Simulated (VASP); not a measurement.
# MoS2 in VASP: single point with PBEsol

Aim: the single point of MoS2 with PBEsol.

All numbers are computed with VASP 6.6.1; they aren't measurements. Logs are shortened: lines on timing, memory, paths and dates and some standing lists are left out, and cuts for length are marked.

## (1) The cell of the first run

The cell holds a slab with vacuum, 3 atoms: a = 3.170 Å, b = 3.170 Å, c = 21.720 Å, α = 90.00°, β = 90.00°, γ = 120.00°.

## (2) Single point, PBEsol

The input, INCAR:

```
SYSTEM = MoS2
PREC     = Accurate       ! precision mode
ENCUT    = 400            ! plane-wave cutoff, eV
EDIFF    = 1E-6           ! SCF threshold, eV
ISMEAR   = 0              ! smearing method
SIGMA    = 0.04           ! smearing width, eV
LREAL    = .False.        ! projectors in reciprocal space
LASPH    = .True.         ! aspherical terms in the spheres
NELM     = 120            ! most SCF steps
ALGO     = Normal         ! electronic algorithm
ISIF     = 2              ! what is computed and relaxed
LWAVE    = .False.        ! write WAVECAR
LCHARG   = .False.        ! write CHGCAR
LDIPOL   = .True.       
IDIPOL   = 3            
DIPOL    = 0.5 0.5 0.422
GGA      = PS             ! functional
NBANDS   = 20             ! bands
GGA_COMPAT= .False.      
NELMDL   = -8
```

The input, KPOINTS:

```
regular mesh
0
Gamma
  12 12 1
  0 0 0
```

The input, POSCAR:

```
MoS2
1.0
    3.1704088800      0.0000000000      0.0000000000
   -1.5852044400      2.7456546305      0.0000000000
    0.0000000000      0.0000000000     21.7200000000
S Mo
2 1
Direct
    0.6666666667      0.3333333333      0.3510087843
    0.6666666667      0.3333333333      0.4936711332
    0.3333333333      0.6666666667      0.4223102069
```

Potentials or basis: VASP PAW PBE potentials, release 64 (S, Mo_sv).

The run is started by

```bash
cat potpaw_PBE.64/S/POTCAR potpaw_PBE.64/Mo_sv/POTCAR > POTCAR
mpirun -np 1 vasp_std > vasp.out
```

OUTCAR:

```text
SYSTEM = MoS2
   PREC = Accurate
   ENCUT = 400
   EDIFF = 1E-6
   ISMEAR = 0
   LREAL = .False.
   LASPH = .True.
   NELM = 120
   ISIF = 2
   GGA = PS
   NELMDL = -8

 ion  position               nearest neighbor table
   1  0.667  0.333  0.351-   3 2.40   3 2.40   3 2.40
   2  0.667  0.333  0.494-   3 2.40   3 2.40   3 2.40
   3  0.333  0.667  0.422-   1 2.40   1 2.40   1 2.40   2 2.40   2 2.40   2 2.40

  LATTYP: Found a hexagonal cell.
 ALAT       =     3.1704088800
 C/A-ratio  =     6.8508513640

  Lattice vectors:

 A1 = (   3.1704088800,   0.0000000000,   0.0000000000)
 A2 = (  -1.5852044400,   2.7456546305,   0.0000000000)
 A3 = (   0.0000000000,   0.0000000000,  21.7200000000)

Analysis of symmetry for initial positions (statically):
=====================================================================
 Subroutine PRICEL returns:
 Original cell was already a primitive cell.

 Routine SETGRP: Setting up the symmetry group for a
 hexagonal supercell.

 Subroutine GETGRP returns: Found  6 space group operations
 (whereof  6 operations were pure point group operations)
 out of a pool of 24 trial point group operations.

The static configuration has the point symmetry C_3v.

Analysis of symmetry for dynamics (positions and initial velocities):
=====================================================================
 Subroutine PRICEL returns:
 Original cell was already a primitive cell.

 Routine SETGRP: Setting up the symmetry group for a
 hexagonal supercell.

 Subroutine GETGRP returns: Found  6 space group operations
 (whereof  6 operations were pure point group operations)
 out of a pool of 24 trial point group operations.

The dynamic configuration has the point symmetry C_3v.

 Subroutine INISYM returns: Found  6 space group operations
 (whereof  6 operations are pure point group operations),
 and found     1 'primitive' translations

----------------------------------------------------------------------------------------

                                     Primitive cell

  volume of cell :     189.0693

  direct lattice vectors                    reciprocal lattice vectors
     3.170408880  0.000000000  0.000000000     0.315416729  0.182105934  0.000000000
    -1.585204440  2.745654630  0.000000000     0.000000000  0.364211867  0.000000000
     0.000000000  0.000000000 21.720000000     0.000000000  0.000000000  0.046040516

  length of vectors
     3.170408880  3.170408880 21.720000000     0.364211867  0.364211867  0.046040516

  position of ions in fractional coordinates (direct lattice)
     0.666666667  0.333333333  0.351008784
     0.666666667  0.333333333  0.493671133
     0.333333333  0.666666667  0.422310207

  ion indices of the primitive-cell ions
   primitive index   ion index
                 1           1
                 2           2
                 3           3

----------------------------------------------------------------------------------------

 KPOINTS: regular mesh

Automatic generation of k-mesh.
 Grid dimensions read from file:
 generate k-points for:   12   12    1

 Generating k-lattice:

  Cartesian coordinates                     Fractional coordinates (reciprocal lattice)
     0.026284727  0.015175494  0.000000000     0.083333333 -0.000000000  0.000000000
     0.000000000  0.030350989  0.000000000     0.000000000  0.083333333  0.000000000
     0.000000000  0.000000000  0.046040516     0.000000000  0.000000000  1.000000000

  Length of vectors
     0.030350989  0.030350989  0.046040516

  Shift w.r.t. Gamma in fractional coordinates (k-lattice)
     0.000000000  0.000000000  0.000000000

 Subroutine IBZKPT returns following result:
 ===========================================

 Found     19 irreducible k-points:

 Following reciprocal coordinates:
            Coordinates               Weight
  0.000000  0.000000  0.000000      1.000000
  0.083333  0.000000  0.000000      6.000000
  0.166667  0.000000  0.000000      6.000000
  0.250000  0.000000  0.000000      6.000000
  0.333333  0.000000  0.000000      6.000000
  0.416667  0.000000  0.000000      6.000000
[... 11 lines left out ...]
  0.333333  0.250000  0.000000     12.000000
  0.333333  0.333333  0.000000      2.000000
   k-points           NKPTS =     19   k-points in BZ     NKDIM =     19   number of bands    NBANDS=     20
   number of dos      NEDOS =    301   number of ions     NIONS =      3
   total plane-waves  NPLWV =  82944
   dimension x,y,z NGX =    24 NGY =   24 NGZ =  144
   dimension x,y,z NGXF=    48 NGYF=   48 NGZF=  288
   ions per type =               2   1
   NGX,Y,Z   is equivalent  to a cutoff of  12.58, 12.58, 11.02 a.u.
   NGXF,Y,Z  is equivalent  to a cutoff of  25.17, 25.17, 22.04 a.u.
 SYSTEM =  MoS2
   PREC   = accura    normal or accurate (medium, high low for compatibility)
   ISTART =      0    job   : 0-new  1-cont  2-samecut
   ICHARG =      2    charge: 1-file 2-atom 10-const
   ISPIN  =      1    spin polarized calculation?
   LNONCOLLINEAR =      F non collinear calculations
   LSORBIT =      F    spin-orbit coupling
   LASPH  =      T    aspherical Exc in radial PAW
   ENCUT  =  400.0 eV  29.40 Ry    5.42 a.u.   5.17  5.17 35.42*2*pi/ulx,y,z
   NELM   =    120;   NELMIN=  2; NELMDL= -8     # of ELM steps
   EDIFF  = 0.1E-05   stopping-criterion for ELM
   LREAL  =      F    real-space projection
   EDIFFG = 0.1E-04   stopping-criterion for IOM
   NSW    =      0    number of steps for IOM
   IBRION =     -1    ionic relax: 0-MD 1-quasi-New 2-CG
   NFREE  =      0    steps in history (QN), initial steepest desc. (CG)
   ISIF   =      2    stress and relaxation
   ISYM   =      2    0-nonsym 1-usesym 2-fastsym
   POTIM  = 0.5000    time-step for ionic-motion
   TEBEG  =    0.0;   TEEND  =   0.0 temperature during run
   PSTRESS=    0.0 pullay stress
   NELECT =      26.0000    total number of electrons
   NUPDOWN=      -1.0000    fix difference up-down
   EMIN   =  10.00;   EMAX   =-10.00  energy-range for DOS
   EFERMI =   0.00;   METHOD = LEGACY
   ISMEAR =     0;   SIGMA  =   0.04  broadening in eV -4-tet -1-fermi 0-gaus
   EFERMI_NEDOS =   21; number of points for ismear=-14 and -15
   IALGO  =     38    algorithm
   IMIX   =      4    mixing-type and parameters
     AMIX     =   0.40;   BMIX     =  1.00
     AMIX_MAG =   1.60;   BMIX_MAG =  1.00
  volume/ion in A,a.u.               =      63.02       425.30
  Fermi-wavevector in a.u.,A,eV,Ry     =   0.845004  1.596827  9.715000  0.714032
  Thomas-Fermi vector in A             =   1.960123
   LORBIT       =      0    0 simple, 1 ext, 2 COOP (PROOUT), +10 PAW based schemes
   GGA     = PS    functional components
   LHFCALC =     F    Hartree Fock is set to
   AEXX    =    0.0000 exact exchange contribution
   IVDW    =     0    specifies the selected vdW correction
   LEPSILON=     F    determine dielectric tensor
   LRPA    =     F    only Hartree local field effects (RPA)
 non-spin polarized calculation
 Gauss-broadening in eV      SIGMA  =   0.04
  energy-cutoff  :      400.00
  volume of cell :      189.07
 maximum number of plane-waves:      3458
 NGX is ok and might be reduce to    24
   NGX = 11   NGY = 11   NGZ = 71

 dipolmoment           0.000000      0.000000      0.000030 electrons x Angstroem

 number of electron      25.9999999 magnetization

 dipolmoment           0.000000      0.000000     -0.000051 electrons x Angstroem

 Free energy of the ion-electron system (eV)
  ---------------------------------------------------
  ext. energy  EPLUGINS =         0.00000000
  ---------------------------------------------------
  free energy    TOTEN  =       -23.41503450 eV

  energy without entropy =      -23.41503450  energy(sigma->0) =      -23.41503450

 E-fermi :  -2.0329     XC(G=0):  -3.5627

 val. band max:       -2.3405725508   @ k =   0.0000   0.0000   0.0000
 cond. band min:      -0.6829375201   @ k =   0.3333   0.3333   0.0000
 fundamental gap:      1.6576350307
 Fermi energy:        -2.0328972224

 k-point     1 :       0.0000    0.0000    0.0000
  band No.  band energies     occupation
      1     -63.0905      2.00000
      2     -37.2845      2.00000
      3     -37.0583      2.00000
      4     -37.0583      2.00000
      5     -16.5054      2.00000
      6     -15.1329      2.00000
[... 12 lines left out ...]
     19       3.3374      0.00000
     20       3.7473      0.00000

 k-point     2 :       0.0833    0.0000    0.0000
  band No.  band energies     occupation
      1     -63.0879      2.00000
      2     -37.2792      2.00000
      3     -37.0854      2.00000
      4     -37.0644      2.00000
      5     -16.3997      2.00000
      6     -15.0909      2.00000
[... 12 lines left out ...]
     19       3.4739      0.00000
     20       3.9938      0.00000

 k-point     3 :       0.1667    0.0000    0.0000
  band No.  band energies     occupation
      1     -63.0805      2.00000
      2     -37.2646      2.00000
      3     -37.1592      2.00000
      4     -37.0812      2.00000
      5     -16.0990      2.00000
      6     -14.9714      2.00000
[... 12 lines left out ...]
     19       3.8721      0.00000
     20       4.4366      0.00000

 k-point     4 :       0.2500    0.0000    0.0000
  band No.  band energies     occupation
      1     -63.0704      2.00000
      2     -37.2588      2.00000
      3     -37.2446      2.00000
      4     -37.1041      2.00000
      5     -15.6541      2.00000
      6     -14.7960      2.00000
[... 314 lines left out ...]
 k-point    18 :       0.3333    0.2500    0.0000
  band No.  band energies     occupation
      1     -63.0466      2.00000
      2     -37.3857      2.00000
      3     -37.2640      2.00000
      4     -37.1971      2.00000
      5     -14.3745      2.00000
      6     -14.2646      2.00000
[... 12 lines left out ...]
     19       5.8880      0.00000
     20       6.9902      0.00000

 k-point    19 :       0.3333    0.3333    0.0000
  band No.  band energies     occupation
      1     -63.0452      2.00000
      2     -37.3565      2.00000
      3     -37.3096      2.00000
      4     -37.1944      2.00000
      5     -14.2934      2.00000
      6     -14.2228      2.00000
[... 12 lines left out ...]
     19       5.2837      0.00000
     20       7.2861      0.00000

------------------------ aborting loop because EDIFF is reached ----------------------------------------

 vacuum level on the upper side and lower side of the slab       (xc-potential included)        -0.075        -0.059

  FORCE on cell =-STRESS in cart. coord.  units (eV):
  Direction    XX          YY          ZZ          XY          YZ          ZX
  --------------------------------------------------------------------------------------
  -------------------------------------------------------------------------------------
  Total       -0.9768380     -0.9768380     -0.1673216     -0.0000000      0.0000000      0.0000000
  in kB       -8.2777465     -8.2777465     -1.4178871     -0.0000000      0.0000000      0.0000000
  external PRESSURE =      -5.9911267 kB  Pullay stress =       0.0000000 kB

 VOLUME and BASIS-vectors are now :
 -----------------------------------------------------------------------------
  energy-cutoff  :      400.00
  volume of cell :      189.07
      direct lattice vectors                 reciprocal lattice vectors
     3.170408880  0.000000000  0.000000000     0.315416729  0.182105934  0.000000000
    -1.585204440  2.745654630  0.000000000     0.000000000  0.364211867  0.000000000
     0.000000000  0.000000000 21.720000000     0.000000000  0.000000000  0.046040516

 POSITION                                       TOTAL-FORCE (eV/Angst)
 -----------------------------------------------------------------------------------
      1.58520      0.91522      7.62391         0.000000     -0.000000      0.007775
      1.58520      0.91522     10.72254         0.000000     -0.000000     -0.027901
     -0.00000      1.83044      9.17258        -0.000000      0.000000      0.020126
 -----------------------------------------------------------------------------------
    total drift:                                0.000000     -0.000000     -0.000043

  FREE ENERGIE OF THE ION-ELECTRON SYSTEM (eV)
  ---------------------------------------------------
  free  energy   TOTEN  =       -23.4150344951 eV

  energy  without entropy=      -23.4150344951  energy(sigma->0) =      -23.41503450

 vacuum level on the upper side and lower side of the slab         3.477         3.480
```

It took 60 s on 1 thread of Intel Xeon 8481C, shared host; peak memory 0.26 GiB.

Results:

```
Free energy            : -23.4150 eV
Largest force          : 0.028 eV/Å
Band gap on the k mesh : 1.66 eV (least direct gap 1.70 eV)
```

Forces on the atoms (eV/Å):
```
S    0.000  0.000  0.008
S    0.000  0.000 -0.028
Mo   0.000  0.000  0.020
```

Caveat: the PAW data sets were made with another functional, which shifts forces and pressure a little.
